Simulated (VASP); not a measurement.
Write the native input for VASP 6.6.1 that does the following.

```
Task                   : single point
Functional             : PBE
Potentials or basis    : VASP PAW PBE potentials, release 64 (Ti_sv)
Cutoff                 : 520 eV
k mesh                 : 18 × 18 × 18
Occupations            : gaussian, width 0.1 eV
Spin                   : no spin polarisation
Dipole correction      : no
Further INCAR settings : ALGO = Normal; EDIFF = 1e-06; NBANDS = 12
```

The structure of Ti lies in POSCAR:

```
Ti
1.0
    0.0000000000      2.0562764376      2.0562764376
    2.0562764376      0.0000000000      2.0562764376
    2.0562764376      2.0562764376      0.0000000000
Ti
1
Direct
    0.0000000000      0.0000000000      0.0000000000
```

This isn't the form of Ti at room conditions, which is hcp.

The input as run:

INCAR

```
  PREC = Accurate
  ENCUT = 520
  EDIFF = 1E-6
  ISMEAR = 0
  SIGMA = 0.1
  LREAL = F
  LASPH = T
  NELM = 100
  ALGO = Normal
  ISIF = 2
  LWAVE = F
  LCHARG = F
  GGA = PE
  NBANDS = 12
```

KPOINTS

```
Automatic mesh
0
Gamma
  18 18 18
```

Potentials or basis: VASP PAW PBE potentials, release 64 (Ti_sv).

The run is started by

```console
$ cat potpaw_PBE.64/Ti_sv/POTCAR > POTCAR
$ mpirun -np 1 vasp_std > vasp.out
```

It gave:

```json
{"Pressure": "-0.3 GPa", "Band gap on the k mesh": "zero (bands 6 and 7 overlap by 1.30 eV)"}
```

Run time: 22 s on 1 thread of Intel(R) Xeon(R) Platinum 8259CL CPU @ 2.50GHz (Skylake/Cascade Lake), on a shared host, peak memory 0.17 GiB.
